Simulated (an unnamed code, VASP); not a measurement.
## C in VASP and in the unnamed code

```
C
1.0
     2.43149    0.00000    0.00000
    -1.21575    2.10573    0.00000
     0.00000    0.00000    8.59787
C
8
Direct
  0.00000 0.00000 0.08855
  0.00000 0.00000 0.58855
  0.00000 0.00000 0.41145
  0.00000 0.00000 0.91145
  0.33333 0.66667 0.15895
  0.66667 0.33333 0.65895
  0.33333 0.66667 0.34105
  0.66667 0.33333 0.84105
```

Change from the starting cell: mode 21 frozen in at -0.036 Å, strain +e along z and -e/2 along x and y +0.0467.

Alike in both runs: task single point; functional LDA; k mesh 12 × 12 × 4; occupations gaussian, width 0.05 eV; no spin polarisation.

|  | VASP | unnamed code |
| --- | --- | --- |
| version | VASP 6.6.1 | unnamed code |
| potentials or method | VASP PAW LDA potentials, release 64 (C_h) | scalar-relativistic, plane waves, PAW |
| plane-wave cutoff (eV) | 1300 | 520 |
| valence electrons in the cell | 32 | 32 |

The unnamed code gave:

| Item | Value |
| --- | --- |
| gap on the k mesh at the Fermi level (eV) | 3.33 |
| least direct gap on the mesh (eV) | 4.12 |
| pressure (GPa) | 0.5 |
| traceless stress, the component that is largest in VASP (GPa) | -58.35 |
| rms of the force components (eV/Å) | 1.373 |

Task: Which values does VASP return?

Result: gap on the k mesh at the Fermi level (eV): 3.31; least direct gap on the mesh (eV): 4.11; pressure (GPa): 1.5; traceless stress, the component that is largest in VASP (GPa): -58.32; rms of the force components (eV/Å): 1.370.

The unnamed code warns that its potentials were made for another functional, while VASP's fit it. LDA's correlation is that of Perdew and Zunger in VASP and of Perdew and Wang (1992) in the unnamed code. Atom by atom the forces differ by 0.003 eV/Å (rms over components).

Run times:

- unnamed code: 4 s of wall time on 2 threads of an Arm Neoverse N1, started by `dft run input.yaml --threads 2 --pin off --max-ram 4096MiB --backend cpu --events-out ev --progress --plain --runs-dir out`.

Each run was timed once on a host shared with other jobs, which can slow it. A time includes anything else that the run computed. The unnamed code was a development build. These times show the scale of the cost.
